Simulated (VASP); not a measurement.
**SrO: single point with LDA**

Crystal: SrO.

```xyz
2
Lattice="0.0000 2.5323 2.5323 2.5323 0.0000 2.5323 2.5323 2.5323 0.0000" Properties=species:S:1:pos:R:3 pbc="T T T"
Sr    0.0000    0.0000    0.0000
O     2.5323    2.5323    2.5323
```

```yaml
Program: VASP 6.6.1
Task: single point
Functional: LDA
Potentials_or_basis: VASP PAW LDA potentials, release 64 (Sr_sv, O)
Cutoff: 600 eV
k_mesh: 8 × 8 × 8
Occupations: gaussian, width 0.01 eV
Spin: no spin polarisation
Dipole_correction: no
Further_INCAR_settings: ALGO = Normal; EDIFF = 1e-06; NBANDS = 15
```

```
Pressure               : 0.7 GPa
Band gap on the k mesh : 3.06 eV (least direct gap 3.11 eV)
```

Levels at points of the mesh, in eV from the valence-band top:
```tsv
k point	band 5	band 6	band 7	band 8	band 9	band 10	band 11	band 12
(0.00, 0.00, 0.00)	-13.61	0.00	0.00	0.00	4.13	6.20	6.20	6.20
(0.50, 0.00, 0.00)	-12.29	-2.33	-1.25	-1.25	6.64	8.63	9.07	9.07
(0.50, 0.50, 0.00)	-14.05	-0.34	-0.05	-0.05	3.06	8.11	10.49	10.58
```

It took 34 s on 1 thread of Intel Xeon 8481C, with other jobs on the host, peak memory 0.16 GiB.

A k mesh can miss the band edges.
